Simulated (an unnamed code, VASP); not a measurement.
Given: the input of a run of the unnamed code on Nb.

input

```
crystal:
  lattice:
    - [0.0, 2.115, 2.115]
    - [2.115, 0.0, 2.115]
    - [2.115, 2.115, 0.0]
  atoms:
    - { symbol: Nb, position: [0.0, 0.0, 0.0] }
hamiltonian:
  xc: hse06
  pseudopotentials: { kind: paw }
kpoints:
  mp_grid: { grid: [6, 6, 6] }
scf:
  occupations: { method: fermi_dirac, width: 0.05 }
output:
  forces: true
  stress: true
  eigenvalues: true
relax:
  f_tol: 0.01
  max_steps: 40
  cell: { stress_tol: 0.05 }
```

Task: Set up the same calculation for VASP 6.6.1. Potentials there: VASP PAW PBE potentials, release 64 (Nb_sv).

Result: As run (the cutoff follows the program's own potentials):

POSCAR

```
Nb
1.0
    0.0000000000      2.1150000000      2.1150000000
    2.1150000000      0.0000000000      2.1150000000
    2.1150000000      2.1150000000      0.0000000000
Nb
1
Direct
    0.0000000000      0.0000000000      0.0000000000
```

Contents of INCAR.step1:

```
PREC = Accurate
ENCUT = 600
EDIFF = 1E-5
ISMEAR = -1
SIGMA = 0.05
LREAL = F
LASPH = T
NELM = 60
ALGO = Normal
LWAVE = T
LCHARG = F
GGA = PE
NBANDS = 12
```

The input INCAR.step2:

```
PREC = Accurate
ENCUT = 600
EDIFF = 1E-6
ISMEAR = -1
SIGMA = 0.05
LREAL = F
LASPH = T
NELM = 60
ALGO = Normal
ISIF = 3
LWAVE = F
LCHARG = F
GGA = PE
LHFCALC = T
HFSCREEN = 0.2079
PRECFOCK = Normal
IBRION = 2
NSW = 60
EDIFFG = -0.01
ISTART = 1
```

File KPOINTS:

```
regular mesh
0
Gamma
  6 6 6
```

Potentials or basis: VASP PAW PBE potentials, release 64 (Nb_sv).

Launch:

```sh
$ cat potpaw_PBE.64/Nb_sv/POTCAR > POTCAR
$ cp INCAR.step1 INCAR
$ mpirun -np 1 vasp_std > vasp.out
$ cp INCAR.step2 INCAR
$ mpirun -np 1 vasp_std > vasp.out
```

Both were run:

|  | VASP | unnamed code | unnamed code less VASP |
| --- | --- | --- | --- |
| gap on the k mesh at the Fermi level, each at its own relaxed structure (eV) | none | none | - |
| relaxed volume (Å³/atom) | 18.65 | 18.69 | +0.042 |
| relaxed length of the cell vector where the two differ most in proportion (Å) | 2.977 | 2.979 | +0.0022 |

A gap of «none» marks a metal or a gap that the smearing closes.

The k mesh is coarse, so the values compare programs but aren't converged. Noted on the unnamed code's run: the plane-wave basis is chosen anew once the cell has moved, so the energies of steps on either side of that aren't comparable.

Cost of the runs:

- unnamed code: 63 s of wall time on 1 NVIDIA H100 GPU, with 2 threads of an AMD EPYC 7R13 (Zen 3).

Each run was timed once on a shared host, so it is rough. The unnamed code's time covers its whole relaxation, of 5 steps. The unnamed code was a development build. These times show the scale of the cost.
